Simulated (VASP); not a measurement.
Runs of VASP 6.6.1 on BaS. The structure is that of space group P6_3/mmc (No. 194), or close to it. The cells are those of the table. 

```tsv
level	potentials or basis	cell	smearing	gap on the mesh (eV)	pressure (GPa)
PBE	VASP PAW PBE potentials, release 64 (Ba_sv, S)	a = 4.378, b = 4.378, c = 7.719 Å, angles 90.0, 90.0, 120.0°, 4 atoms	gaussian 0.05 eV	(a)	(b)
PBE	VASP PAW PBE potentials, release 64 (Ba_sv, S)	a = 4.412, b = 4.412, c = 7.754 Å, angles 90.0, 90.0, 120.0°, 4 atoms	gaussian 0.05 eV	1.91	0.6
LDA	VASP PAW LDA potentials, release 64 (Ba_sv, S)	a = 4.412, b = 4.412, c = 7.754 Å, angles 90.0, 90.0, 120.0°, 4 atoms	gaussian 0.05 eV	1.70	-2.6
PBE	VASP PAW PBE potentials, release 64 (Ba_sv, S)	a = 4.412, b = 4.412, c = 7.754 Å, angles 90.0, 90.0, 120.0°, 4 atoms	tetrahedron	1.91	0.6
PBE	VASP PAW PBE potentials, release 64 (Ba_sv, S)	a = 4.348, b = 4.348, c = 7.667 Å, angles 90.0, 90.0, 120.0°, 4 atoms	gaussian 0.05 eV	1.85	2.5
```

Alike in all rows: task single point; no spin polarisation; k mesh 8 × 8 × 6; cutoff (eV) 520.

Question: Estimate the missing entries.

Answer: (a) 1.89; (b) 1.5.

Caveats: spin-orbit coupling is left out, which moves the levels of the heavy elements.

A k mesh can miss the band edges, and the runs leave out spin-orbit coupling on Ba.

Wall-clock times with 4 atoms in the input: LDA single point, 85 s; PBE single point (4 runs), 61 to 97 s each. They ran on one MPI rank of AMD EPYC 9R45 (Zen 5). Launch command: `mpirun -np 1 vasp_std > vasp.out`. The times give a sense of scale, and aren't a controlled comparison. The hosts were shared with other jobs.
